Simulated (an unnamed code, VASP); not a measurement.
Given: the input of a run of VASP 6.6.1 on CsI.

Contents of INCAR:

```
PREC = Accurate
ENCUT = 500
EDIFF = 1E-6
ISMEAR = -1
SIGMA = 0.05
LREAL = False
LASPH = True
NELM = 120
ALGO = Normal
ISIF = 2
LWAVE = False
LCHARG = False
GGA = PE
IVDW = 12
NBANDS = 15
GGA_COMPAT = False
```

KPOINTS

```
Automatic mesh
0
Gamma
  6 6 6
```

Contents of POSCAR:

```
CsI
1.0
    4.5049802719      0.0000000000      0.0000000000
    0.0000000000      4.5049802719      0.0000000000
    0.0000000000      0.0000000000      4.5049802719
Cs I
1 1
Direct
    0.0000000000      0.0000000000      0.0000000000
    0.5000000000      0.5000000000      0.5000000000
```

Potentials or basis: VASP PAW PBE potentials, release 64 (Cs_sv, I).

The run is started by

```console
$ cat potpaw_PBE.64/Cs_sv/POTCAR potpaw_PBE.64/I/POTCAR > POTCAR
$ mpirun -np 1 vasp_std > vasp.out
```

Task: Set up the same calculation for the unnamed code. Potentials there: unnamed-code PAW.

Result: As run (the cutoff follows the program's own potentials):

Contents of input.yaml:

```yaml
crystal:
  lattice:
    - [4.5049802719, 0.0, 0.0]
    - [0.0, 4.5049802719, 0.0]
    - [0.0, 0.0, 4.5049802719]
  atoms:
    - { symbol: Cs, position: [0.0, 0.0, 0.0] }
    - { symbol: I, position: [0.5, 0.5, 0.5] }
hamiltonian:
  xc: pbe
  pseudopotentials: { kind: paw }
  dispersion: d3bj
kpoints:
  mp_grid: { grid: [6, 6, 6] }
scf:
  occupations: { method: fermi_dirac, width: 0.05 }
output:
  forces: true
  stress: true
  eigenvalues: true
```

Potentials or basis: unnamed-code PAW.

Run with:

```bash
$ dft run input.yaml --threads 2 --pin off --max-ram 5120MiB --backend cpu --events-out ev --progress --plain --runs-dir out
```

Both were run:

|  | VASP | unnamed code | unnamed code less VASP |
| --- | --- | --- | --- |
| gap on the k mesh at the Fermi level (eV) | 4.02 | 4.03 | +0.015 |
| least direct gap on the mesh (eV) | 4.10 | 4.11 | +0.011 |
| pressure (GPa) | 0.5 | 0.5 | -0.05 |

VASP's potentials hold 16 valence electrons a cell and the unnamed code's 26, so a difference there can come from the potentials and not from the codes.

Spin-orbit coupling is off throughout.

How long it took:

- unnamed code: 0.94 s of wall time on 2 threads of an Arm Neoverse V2, started by `dft run input.yaml --threads 2 --pin off --max-ram 5120MiB --backend cpu --events-out ev --progress --plain --runs-dir out`.

Each run was timed once on a shared host, so it is rough. A run may also have computed things that aren't shown. The unnamed code was a development build. These times show the scale of the cost.
